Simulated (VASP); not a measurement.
N:

```
N
1.0
     0.00000    2.09207    2.09207
     2.09207    0.00000    2.09207
     2.09207    2.09207    0.00000
N
2
Cartesian
  0.0000 0.0000 0.0000
  1.0460 1.0460 1.0460
```

Base run:

* Program: VASP 6.6.1
* Functional: PBE
* Potentials or basis: VASP PAW PBE potentials, release 64 (N)
* Cutoff: 520 eV
* k mesh: 10 × 10 × 10
* Occupations: fermi-dirac, width 0.08 eV
* Spin: no spin polarisation

Its results: band gap on the k mesh zero (bands 5 and 6 overlap by 1.54 eV); pressure 0.6 GPa.

Problem. After a change of settings the same cell gave: band gap on the k mesh zero (bands 5 and 6 overlap by 1.25 eV); pressure 1.1 GPa. Which change was it?
A. k mesh from 10 × 10 × 10 to 4 × 4 × 4
B. k mesh from 10 × 10 × 10 to 6 × 6 × 6
C. k mesh from 10 × 10 × 10 to 4 × 4 × 4; further incar settings from ALGO = Normal; EDIFF = 1e-06; NBANDS = 12 to ALGO = Normal; EDIFF = 1e-08; NBANDS = 12

Solution. B.

Caveats: some runs use coarse meshes.

Time and hardware: 8 timed runs behind this (inputs of 2 atoms) took 4.7 to 53 s of wall time each (median 11 s), on one MPI rank of Intel Xeon 8259CL. Launch command: `mpirun -np 1 vasp_std > vasp.out`. The hosts were shared with other jobs, which can slow a run.
